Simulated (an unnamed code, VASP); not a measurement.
## Two plane-wave programs on Mo

The input INCAR:

```
SYSTEM = Mo
  PREC = Accurate
  ENCUT = 520
  EDIFF = 1E-6
  ISMEAR = 0
  SIGMA = 0.15
  LREAL = .FALSE.
  LASPH = .TRUE.
  NELM = 80
  ALGO = Fast
  ISIF = 2
  LWAVE = .FALSE.
  LCHARG = .FALSE.
  GGA = PS
  NBANDS = 13
```

File KPOINTS:

```
regular mesh
0
G
  22 22 22
  0 0 0
```

File POSCAR:

```
Mo
1.0
   -1.5710000000      1.5238700000      1.5710000000
    1.5710000000     -1.5238700000      1.5710000000
    1.5710000000      1.5238700000     -1.5710000000
Mo
1
Direct
    0.0000000000      0.0000000000      0.0000000000
```

Input for the unnamed code:

```yaml
crystal:
  lattice:
    - [-1.571, 1.52387, 1.571]
    - [1.571, -1.52387, 1.571]
    - [1.571, 1.52387, -1.571]
  atoms:
    - { symbol: Mo, position: [0.0, 0.0, 0.0] }
basis:
  ecutwfc: 420
kpoints:
  mp_grid: { grid: [22, 22, 22] }
hamiltonian:
  xc: pbesol
scf:
  occupations: { method: gaussian, width: 0.15 }
output:
  forces: true
  stress: true
  eigenvalues: true
  write_density: true
  write_potential: true
  elf: true
  volumetric_format: npy
```

Change from the starting cell: strain -0.0300 x Voigt [0, 1, 0, 0, 0, 0], atoms carried along.

Alike in both runs: task single point; functional PBEsol; k mesh 22 × 22 × 22; occupations gaussian, width 0.15 eV; no spin polarisation.

|  | VASP | unnamed code |
| --- | --- | --- |
| version | VASP 6.6.1 | unnamed code |
| potentials or method | VASP PAW PBE potentials, release 64 (Mo_sv) | scalar-relativistic, plane waves, PAW |
| plane-wave cutoff (eV) | 520 | 420 |
| valence electrons in the cell | 14 | 14 |

|  | VASP | unnamed code | unnamed code less VASP |
| --- | --- | --- | --- |
| gap on the k mesh at the Fermi level (eV) | none | none | - |
| pressure (GPa) | 6.1 | 5.5 | -0.62 |
| traceless stress, the component that is largest in VASP (GPa) | 6.83 | 6.83 | -0.002 |

VASP's potentials were made for PBE, not for PBEsol. A gap of «none» marks a metal or a gap that the smearing closes.

Time and hardware:

- unnamed code: 7.6 s of wall time on 1 thread of an Arm Neoverse V2, started by `dft run input.yaml --threads 1 --pin off --max-ram 2560MiB --backend cpu --events-out ev --progress --plain --runs-dir out`.

Each time is that of a single run on a shared host, so it is rough. A time includes anything else that the run computed. The unnamed code was a development build. These times show the scale of the cost.
